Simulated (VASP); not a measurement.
# Bi2Te3 in VASP: further runs

Bi2Te3 is run at these levels: PBE; tasks: single point.

All numbers are computed with VASP 6.6.1; they aren't measurements. Logs are shortened: lines on timing, memory, paths and dates and some standing lists are left out, and cuts for length are marked.

### 1 The cell of the first run

The structure is trigonal, space group R-3m (No. 166). The conventional cell has a = 4.386 Å, b = 4.386 Å, c = 30.497 Å, α = 90.00°, β = 90.00°, γ = 120.00°. Within 4.0 Å of Bi (site symmetry 3m) lie 6 Te at 3.07 to 3.25 Å. Within 4.6 Å of Te (site symmetry -3m) lie 6 Bi at 3.25 Å and 12 Te at 4.39 to 4.55 Å. Te (site symmetry 3m) has 3 Bi at 3.07 Å and 3 Te at 3.64 Å within 4.0 Å.

### 2 Single point, PBE

INCAR

```
PREC     = Accurate       # precision mode
ENCUT    = 520            # plane-wave cutoff, eV
EDIFF    = 1E-7           # SCF threshold, eV
ISMEAR   = -1             # smearing method
SIGMA    = 0.01           # smearing width, eV
LREAL    = F              # projectors in reciprocal space
LASPH    = T              # aspherical terms in the spheres
NELM     = 80             # most SCF steps
ALGO     = Normal         # electronic algorithm
ISIF     = 2              # what is computed and relaxed
LWAVE    = F              # write WAVECAR
LCHARG   = T              # write CHGCAR
GGA      = PE             # functional
LELF     = T              # ELF
LVHAR    = T            
NBANDS   = 32             # bands
```

KPOINTS

```
Automatic mesh
0
Gamma
  6 6 6
```

POSCAR

```
Bi2Te3
1.0
    2.1930000000      1.2661290000     10.1656670000
   -2.1930000000      1.2661290000     10.1656670000
    0.0000000000     -2.5322580000     10.1656670000
Bi Te
2 3
Direct
    0.4000000000      0.4000000000      0.4000000000
    0.6000000000      0.6000000000      0.6000000000
    0.0000000000      0.0000000000      0.0000000000
    0.2095000000      0.2095000000      0.2095000000
    0.7905000000      0.7905000000      0.7905000000
```

Potentials or basis: VASP PAW PBE potentials, release 64 (Bi_d, Te).

The run is started by

```bash
$ cat potpaw_PBE.64/Bi_d/POTCAR potpaw_PBE.64/Te/POTCAR > POTCAR
$ mpirun -np 1 vasp_std > vasp.out
```

OUTCAR:

```text
PREC = Accurate
   ENCUT = 520
   EDIFF = 1E-7
   ISMEAR = -1
   LREAL = F
   LASPH = T
   NELM = 80
   ISIF = 2
   GGA = PE

 ion  position               nearest neighbor table
   1  0.400  0.400  0.400-   5 3.07   5 3.07   5 3.07   3 3.25   3 3.25   3 3.25
   2  0.600  0.600  0.600-   4 3.07   4 3.07   4 3.07   3 3.25   3 3.25   3 3.25
   3  0.000  0.000  0.000-   2 3.25   1 3.25   2 3.25   2 3.25   1 3.25   1 3.25
   4  0.209  0.209  0.209-   2 3.07   2 3.07   2 3.07   5 3.64   5 3.64   5 3.64
   5  0.791  0.791  0.791-   1 3.07   1 3.07   1 3.07   4 3.64   4 3.64   4 3.64

  LATTYP: Found a trigonal (rhomboedric) cell.
 ALAT       =    10.4763121946
 COS(alpha) =     0.9123624163

  Lattice vectors:

 A1 = (   2.1930000000,   1.2661290000,  10.1656670000)
 A2 = (  -2.1930000000,   1.2661290000,  10.1656670000)
 A3 = (   0.0000000000,  -2.5322580000,  10.1656670000)

Analysis of symmetry for initial positions (statically):
=====================================================================
 Subroutine PRICEL returns:
 Original cell was already a primitive cell.

 Routine SETGRP: Setting up the symmetry group for a
 trigonal (rhombohedral) supercell.

 Subroutine GETGRP returns: Found 12 space group operations
 (whereof 12 operations were pure point group operations)
 out of a pool of 12 trial point group operations.

The static configuration has the point symmetry D_3d.

Analysis of symmetry for dynamics (positions and initial velocities):
=====================================================================
 Subroutine PRICEL returns:
 Original cell was already a primitive cell.

 Routine SETGRP: Setting up the symmetry group for a
 trigonal (rhombohedral) supercell.

 Subroutine GETGRP returns: Found 12 space group operations
 (whereof 12 operations were pure point group operations)
 out of a pool of 12 trial point group operations.

The dynamic configuration has the point symmetry D_3d.

 Subroutine INISYM returns: Found 12 space group operations
 (whereof 12 operations are pure point group operations),
 and found     1 'primitive' translations

----------------------------------------------------------------------------------------

                                     Primitive cell

  volume of cell :     169.3572

  direct lattice vectors                    reciprocal lattice vectors
     2.193000000  1.266129000 10.165667000     0.227998176  0.131634823  0.032790109
    -2.193000000  1.266129000 10.165667000    -0.227998176  0.131634823  0.032790109
     0.000000000 -2.532258000 10.165667000     0.000000000 -0.263269646  0.032790109

  length of vectors
    10.476312195 10.476312195 10.476312144     0.265303762  0.265303762  0.265303784

  position of ions in fractional coordinates (direct lattice)
     0.400000000  0.400000000  0.400000000
     0.600000000  0.600000000  0.600000000
     0.000000000  0.000000000  0.000000000
     0.209500000  0.209500000  0.209500000
     0.790500000  0.790500000  0.790500000

  ion indices of the primitive-cell ions
   primitive index   ion index
                 1           1
                 2           2
                 3           3
                 4           4
                 5           5

----------------------------------------------------------------------------------------

 KPOINTS: Automatic mesh

Automatic generation of k-mesh.
 Grid dimensions read from file:
 generate k-points for:    6    6    6

 Generating k-lattice:

  Cartesian coordinates                     Fractional coordinates (reciprocal lattice)
     0.037999696  0.021939137  0.005465018     0.166666667  0.000000000  0.000000000
    -0.037999696  0.021939137  0.005465018     0.000000000  0.166666667  0.000000000
     0.000000000 -0.043878274  0.005465018     0.000000000  0.000000000  0.166666667

  Length of vectors
     0.044217294  0.044217294  0.044217297

  Shift w.r.t. Gamma in fractional coordinates (k-lattice)
     0.000000000  0.000000000  0.000000000

 Subroutine IBZKPT returns following result:
 ===========================================

 Found     32 irreducible k-points:

 Following reciprocal coordinates:
            Coordinates               Weight
  0.000000  0.000000  0.000000      1.000000
  0.166667 -0.000000  0.000000      6.000000
  0.333333  0.000000  0.000000      6.000000
  0.500000  0.000000  0.000000      3.000000
  0.166667  0.166667  0.000000      6.000000
  0.333333  0.166667  0.000000     12.000000
[... 16 lines left out ...]
  0.500000  0.500000  0.166667      6.000000
 -0.333333  0.500000  0.166667     12.000000
 [... further k-points ...]
   k-points           NKPTS =     32   k-points in BZ     NKDIM =     32   number of bands    NBANDS=     32
   number of dos      NEDOS =    301   number of ions     NIONS =      5
   total plane-waves  NPLWV = 512000
   dimension x,y,z NGX =    80 NGY =   80 NGZ =   80
   dimension x,y,z NGXF=   160 NGYF=  160 NGZF=  160
   ions per type =               2   3
   NGX,Y,Z   is equivalent  to a cutoff of  12.69, 12.69, 12.69 a.u.
   NGXF,Y,Z  is equivalent  to a cutoff of  25.39, 25.39, 25.39 a.u.
 SYSTEM =  unknown system
   PREC   = accura    normal or accurate (medium, high low for compatibility)
   ISTART =      0    job   : 0-new  1-cont  2-samecut
   ICHARG =      2    charge: 1-file 2-atom 10-const
   ISPIN  =      1    spin polarized calculation?
   LNONCOLLINEAR =      F non collinear calculations
   LSORBIT =      F    spin-orbit coupling
   LASPH  =      T    aspherical Exc in radial PAW
   ENCUT  =  520.0 eV  38.22 Ry    6.18 a.u.  19.48 19.48 19.48*2*pi/ulx,y,z
   NELM   =     80;   NELMIN=  2; NELMDL= -5     # of ELM steps
   EDIFF  = 0.1E-06   stopping-criterion for ELM
   LREAL  =      F    real-space projection
   EDIFFG = 0.1E-05   stopping-criterion for IOM
   NSW    =      0    number of steps for IOM
   IBRION =     -1    ionic relax: 0-MD 1-quasi-New 2-CG
   NFREE  =      0    steps in history (QN), initial steepest desc. (CG)
   ISIF   =      2    stress and relaxation
   ISYM   =      2    0-nonsym 1-usesym 2-fastsym
   POTIM  = 0.5000    time-step for ionic-motion
   TEBEG  =    0.0;   TEEND  =   0.0 temperature during run
   PSTRESS=    0.0 pullay stress
   NELECT =      48.0000    total number of electrons
   NUPDOWN=      -1.0000    fix difference up-down
   EMIN   =  10.00;   EMAX   =-10.00  energy-range for DOS
   EFERMI =   0.00;   METHOD = LEGACY
   ISMEAR =    -1;   SIGMA  =   0.01  broadening in eV -4-tet -1-fermi 0-gaus
   EFERMI_NEDOS =   21; number of points for ismear=-14 and -15
   IALGO  =     38    algorithm
   IMIX   =      4    mixing-type and parameters
     AMIX     =   0.40;   BMIX     =  1.00
     AMIX_MAG =   1.60;   BMIX_MAG =  1.00
  volume/ion in A,a.u.               =      33.87       228.58
  Fermi-wavevector in a.u.,A,eV,Ry     =   1.075360  2.032136 15.733774  1.156400
  Thomas-Fermi vector in A             =   2.211215
   LORBIT       =      0    0 simple, 1 ext, 2 COOP (PROOUT), +10 PAW based schemes
   GGA     = PE    functional components
   LHFCALC =     F    Hartree Fock is set to
   AEXX    =    0.0000 exact exchange contribution
   IVDW    =     0    specifies the selected vdW correction
   LEPSILON=     F    determine dielectric tensor
   LRPA    =     F    only Hartree local field effects (RPA)
 non-spin polarized calculation
  energy-cutoff  :      520.00
  volume of cell :      169.36
 maximum number of plane-waves:      4580
 NGX is ok and might be reduce to    80

 number of electron      48.0000004 magnetization

 Free energy of the ion-electron system (eV)
  ---------------------------------------------------
  ext. energy  EPLUGINS =         0.00000000
  ---------------------------------------------------
  free energy    TOTEN  =       -18.33540397 eV

  energy without entropy =      -18.33540397  energy(sigma->0) =      -18.33540397

 E-fermi :   6.3639     XC(G=0):  -9.3291

 val. band max:        6.2233704505   @ k =   0.0000   0.0000   0.0000
 cond. band min:       6.5043322002   @ k =   0.0000   0.0000   0.0000
 fundamental gap:      0.2809617496
 Fermi energy:         6.3638659842

 k-point     1 :       0.0000    0.0000    0.0000
  band No.  band energies     occupation
      1     -16.9962      2.00000
      2     -16.9962      2.00000
      3     -16.9948      2.00000
      4     -16.9948      2.00000
      5     -16.9873      2.00000
      6     -16.9860      2.00000
[... 24 lines left out ...]
     31      11.0341      0.00000
     32      11.5563      0.00000

 k-point     2 :       0.1667   -0.0000    0.0000
  band No.  band energies     occupation
      1     -16.9983      2.00000
      2     -16.9965      2.00000
      3     -16.9935      2.00000
      4     -16.9921      2.00000
      5     -16.9861      2.00000
      6     -16.9848      2.00000
[... 24 lines left out ...]
     31      10.3551      0.00000
     32      11.2220      0.00000

 k-point     3 :       0.3333    0.0000    0.0000
  band No.  band energies     occupation
      1     -17.0033      2.00000
      2     -17.0009      2.00000
      3     -16.9905      2.00000
      4     -16.9885      2.00000
      5     -16.9885      2.00000
      6     -16.9863      2.00000
[... 24 lines left out ...]
     31      10.3409      0.00000
     32      11.3714      0.00000

 k-point     4 :       0.5000    0.0000    0.0000
  band No.  band energies     occupation
      1     -17.0061      2.00000
      2     -17.0034      2.00000
      3     -16.9903      2.00000
      4     -16.9897      2.00000
      5     -16.9876      2.00000
      6     -16.9875      2.00000
[... 654 lines left out ...]
     31      10.1798      0.00000
     32      11.9994      0.00000

 k-point    23 :       0.5000    0.5000    0.1667
  band No.  band energies     occupation
      1     -17.0033      2.00000
      2     -17.0010      2.00000
      3     -16.9905      2.00000
      4     -16.9885      2.00000
      5     -16.9885      2.00000
      6     -16.9863      2.00000
[... 24 lines left out ...]
     31      10.2998      0.00000
     32      11.1803      0.00000

 k-point    24 :      -0.3333    0.5000    0.1667
  band No.  band energies     occupation
      1     -17.0027      2.00000
      2     -17.0006      2.00000
      3     -16.9924      2.00000
      4     -16.9897      2.00000
      5     -16.9874      2.00000
      6     -16.9857      2.00000
[... 24 lines left out ...]
     31      10.8995      0.00000
     32      11.5250      0.00000

 [... further k-points ...]

------------------------ aborting loop because EDIFF is reached ----------------------------------------

  FORCE on cell =-STRESS in cart. coord.  units (eV):
  Direction    XX          YY          ZZ          XY          YZ          ZX
  --------------------------------------------------------------------------------------
  -------------------------------------------------------------------------------------
  Total        2.0521273      2.0521268      1.8693108      0.0000000      0.0000000      0.0000000
  in kB       19.4138270     19.4138227     17.6843202      0.0000000      0.0000000      0.0000000
  external PRESSURE =      18.8373233 kB  Pullay stress =       0.0000000 kB

 VOLUME and BASIS-vectors are now :
 -----------------------------------------------------------------------------
  energy-cutoff  :      520.00
  volume of cell :      169.36
      direct lattice vectors                 reciprocal lattice vectors
     2.193000000  1.266129000 10.165667000     0.227998176  0.131634823  0.032790109
    -2.193000000  1.266129000 10.165667000    -0.227998176  0.131634823  0.032790109
     0.000000000 -2.532258000 10.165667000     0.000000000 -0.263269646  0.032790109

 POSITION                                       TOTAL-FORCE (eV/Angst)
 -----------------------------------------------------------------------------------
      0.00000      0.00000     12.19880         0.000000      0.000000      0.015875
      0.00000      0.00000     18.29820         0.000000      0.000000     -0.015875
      0.00000      0.00000      0.00000        -0.000000     -0.000000     -0.000000
      0.00000      0.00000      6.38912         0.000000     -0.000000      0.024648
      0.00000      0.00000     24.10788         0.000000      0.000000     -0.024648
 -----------------------------------------------------------------------------------
    total drift:                               -0.000000     -0.000000     -0.000000

  FREE ENERGIE OF THE ION-ELECTRON SYSTEM (eV)
  ---------------------------------------------------
  free  energy   TOTEN  =       -18.3354039723 eV

  energy  without entropy=      -18.3354039701  energy(sigma->0) =      -18.33540397
```

It took 25 min on 1 thread of AMD EPYC 7R43 (Zen 3), shared host; peak memory 0.92 GiB.

What came out:

| Item | Value |
| --- | --- |
| Free energy | -18.3354 eV |
| Pressure | 1.9 GPa |
| Largest force | 0.025 eV/Å |
| Band gap on the k mesh | 0.28 eV |

Forces in eV/Å, atoms in the order of the input:
```
Bi   0.000  0.000  0.016
Bi   0.000  0.000 -0.016
Te   0.000  0.000  0.000
Te   0.000  0.000  0.025
Te   0.000  0.000 -0.025
```

Caveat: spin-orbit coupling is left out, which moves the levels of the heavy elements.

### 3 Single point, PBE

INCAR

```
PREC = Accurate
ENCUT = 520
EDIFF = 1E-6
ISMEAR = -1
SIGMA = 0.01
LREAL = False
LASPH = True
NELM = 60
ALGO = Normal
ISIF = 2
LWAVE = False
LCHARG = True
GGA = PE
LELF = True
LVHAR = True
NBANDS = 32
```

KPOINTS

```
regular mesh
0
Gamma
  6 6 6
```

POSCAR: that of step 2 with these lines changed.

```diff
@@ -9,3 +9,3 @@
     0.4000000000      0.4000000000      0.4000000000
-    0.6000000000      0.6000000000      0.6000000000
+    0.5772001824      0.6227998176      0.6000000000
     0.0000000000      0.0000000000      0.0000000000
```

Potentials or basis: VASP PAW PBE potentials, release 64 (Bi_d, Te).

The run is started by

```bash
$ cat potpaw_PBE.64/Bi_d/POTCAR potpaw_PBE.64/Te/POTCAR > POTCAR
$ mpirun -np 1 vasp_std > vasp.out
```

It took 1.5 h on 1 thread of Intel Xeon 8259CL, shared host; peak memory 1.2 GiB.

The run converged. Its results:

- Free energy: -18.3217 eV
- Pressure: 1.9 GPa
- Largest force: 0.276 eV/Å
- Band gap on the k mesh: 0.29 eV

Forces in eV/Å, atoms in the order of the input:
```
Bi  -0.079 -0.001  0.018
Bi   0.275 -0.014  0.001
Te  -0.029 -0.008  0.009
Te  -0.224  0.022 -0.005
Te   0.057  0.001 -0.024
```

Stress tensor (GPa, compression positive):
```
 2.03 -0.13  0.26
-0.13  1.97 -0.06
 0.26 -0.06  1.85
```

Levels at points of the mesh, in eV from the valence-band top:
| k point | band 21 | band 22 | band 23 | band 24 | band 25 | band 26 | band 27 | band 28 |
| --- | --- | --- | --- | --- | --- | --- | --- | --- |
| (0.00, 0.00, 0.00) | -1.62 | -0.89 | -0.84 | 0.00 | 0.29 | 0.58 | 0.73 | 1.96 |
| (0.50, 0.00, 0.00) | -2.93 | -2.43 | -0.93 | -0.49 | 0.54 | 1.08 | 2.66 | 2.74 |
| (0.00, 0.50, 0.00) | -2.89 | -2.39 | -0.92 | -0.53 | 0.59 | 1.04 | 2.77 | 2.85 |
| (0.00, 0.00, 0.50) | -2.90 | -2.41 | -0.93 | -0.51 | 0.57 | 1.07 | 2.74 | 2.78 |
| (0.50, 0.50, 0.00) | -2.00 | -1.83 | -1.53 | -0.96 | 0.85 | 1.47 | 2.08 | 2.66 |
| (0.50, 0.00, 0.50) | -1.99 | -1.86 | -1.56 | -0.97 | 0.90 | 1.56 | 2.03 | 2.65 |
| (0.00, 0.50, 0.50) | -2.02 | -1.78 | -1.54 | -0.96 | 0.81 | 1.43 | 2.08 | 2.64 |
| (0.50, 0.50, 0.50) | -1.36 | -1.16 | -1.12 | -0.43 | 0.82 | 1.04 | 1.23 | 1.63 |

Caveat: spin-orbit coupling is left out, which moves the levels of the heavy elements. A k mesh can miss the band edges.
